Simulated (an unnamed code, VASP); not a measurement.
# One calculation of Cu, two programs

```
CELL_PARAMETERS angstrom
-1.44279 -1.44279 -1.37608
-1.44279 -1.44279 1.37608
-9.71742 9.71742 0.00000
ATOMIC_POSITIONS crystal
Cu 0.50000 0.50000 0.07422
Cu 0.00000 0.00000 0.81660
Cu 0.50000 0.50000 0.37117
Cu 0.00000 0.00000 0.22270
Cu 0.50000 0.50000 0.66812
Cu 0.00000 0.00000 0.51965
```

Alike in both runs: task single point; functional PBEsol; k mesh 20 × 20 × 4; occupations gaussian, width 0.15 eV; no spin polarisation.

|  | VASP | unnamed code |
| --- | --- | --- |
| version | VASP 6.6.1 | unnamed code |
| potentials or method | VASP PAW PBE potentials, release 64 (Cu) | scalar-relativistic, plane waves, PAW |
| plane-wave cutoff (eV) | 520 | 420 |
| valence electrons in the cell | 66 | 114 |

```tsv
	VASP	unnamed code	unnamed code less VASP
gap on the k mesh at the Fermi level (eV)	none	none	-
pressure (GPa)	-3.2	-4.1	-0.85
traceless stress, the component that is largest in VASP (GPa)	1.24	1.16	-0.075
rms of the force components (eV/Å)	0.080	0.072	-0.0074
```

VASP's potentials were made for PBE, not for PBEsol. Atom by atom the forces differ by 0.008 eV/Å (rms over components). A gap of «none» marks a metal or a gap that the smearing closes. VASP's potentials hold 66 valence electrons a cell and the unnamed code's 114, so a difference there can come from the potentials and not from the codes.

Run times:

- unnamed code: 24 s of wall time on 2 threads of an Intel Xeon Platinum 8559C (Emerald Rapids), started by `dft run input.yaml --threads 2 --pin off --max-ram 5120MiB --backend cpu --events-out ev --progress --plain --runs-dir out`.

Each time is that of a single run on a host shared with other jobs, which can slow it. A time includes anything else that the run computed. The unnamed code was a development build. These times show the scale of the cost.
